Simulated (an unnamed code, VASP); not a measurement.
**InP in VASP and in the unnamed code**

```xyz
2
Lattice="0.0305 2.9547 2.9547 2.9547 0.0305 2.9547 2.9547 2.9547 0.0305" Properties=species:S:1:pos:R:3 pbc="T T T"
In    0.0052    0.0052    0.0052
P     1.4798    1.4798    1.4798
```

Change from the starting cell: epitaxial_111 strain -1.0%.

Alike in both runs: task single point; functional r2SCAN; k mesh 8 × 8 × 8; no spin polarisation.

|  | VASP | unnamed code |
| --- | --- | --- |
| version | VASP 6.6.1 | unnamed code |
| potentials or method | VASP PAW PBE potentials, release 64 (In_d, P) | plane waves, PAW |
| plane-wave cutoff (eV) | 520 | 500 |
| occupations | gaussian, width 0.01 eV | fixed |
| valence electrons in the cell | 18 | 18 |

The unnamed code gave:

| Quantity | Value |
| --- | --- |
| gap on the k mesh at the Fermi level (eV) | 1.07 |
| pressure (GPa) | 1.0 |
| traceless stress, the component that is largest in VASP (GPa) | -0.49 |

Q: Which values does VASP return?

A: gap on the k mesh at the Fermi level (eV): 1.07; pressure (GPa): 0.9; traceless stress, the component that is largest in VASP (GPa): -0.49.

VASP's potentials were made for PBE, not for r2SCAN.

Cost of the runs:

- unnamed code: 4.5 s of wall time on 2 threads of an AMD EPYC 7R13 (Zen 3), started by `dft run input.yaml --threads 2 --pin off --max-ram 29491MiB --backend cpu --events-out ev --progress --plain --runs-dir out`.

Each run was timed once on a host shared with other jobs, which can slow it. A run may also have computed things that aren't shown. The unnamed code was a development build. These times show the scale of the cost.
